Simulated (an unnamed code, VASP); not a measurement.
## ScAs4: VASP beside the unnamed code

```
CELL_PARAMETERS angstrom
5.52779 0.00000 0.00000
-2.76389 4.78720 0.00000
0.00000 0.00000 5.19523
ATOMIC_POSITIONS crystal
Sc 0.00000 0.00000 0.50000
As 0.50000 0.00000 0.50000
As 0.00000 0.50000 0.50000
As 0.50000 0.50000 0.50000
As 0.00000 0.00000 0.00000
```

Alike in both runs: functional PBE; k mesh 6 × 6 × 4; occupations gaussian, width 0.1 eV; no spin polarisation.

The unnamed code relaxed the structure, and its values are those at the end. VASP's run is a single point on that final structure, the one shown.

|  | VASP | unnamed code |
| --- | --- | --- |
| version | VASP 6.6.1 | unnamed code |
| potentials or method | VASP PAW PBE potentials, release 64 (Sc_sv, As) | scalar-relativistic, plane waves, PAW |
| plane-wave cutoff (eV) | 500 | 420 |
| valence electrons in the cell | 31 | 71 |

|  | VASP | unnamed code | unnamed code less VASP |
| --- | --- | --- | --- |
| gap on the k mesh at the Fermi level (eV) | none | none | - |
| pressure (GPa) | 0.1 | 0.0 | -0.11 |

A gap of «none» marks a metal or a gap that the smearing closes. With one functional, cell and mesh, what is left measures potentials, basis and numerics. VASP's potentials hold 31 valence electrons a cell and the unnamed code's 71, so a difference there can come from the potentials and not from the codes.

Cost of the runs:

- unnamed code: 161 s of wall time on 1 thread of an Intel Xeon at 2.5 GHz (Skylake/Cascade Lake), started by `dft run input.yaml --threads 1 --pin off --max-ram 2560MiB --backend cpu --events-out ev --progress --plain --runs-dir out`.

Each time is that of a single run on a host shared with other jobs, which can slow it. The unnamed code's time covers its whole relaxation, of 12 steps. The unnamed code was a development build. These times show the scale of the cost.
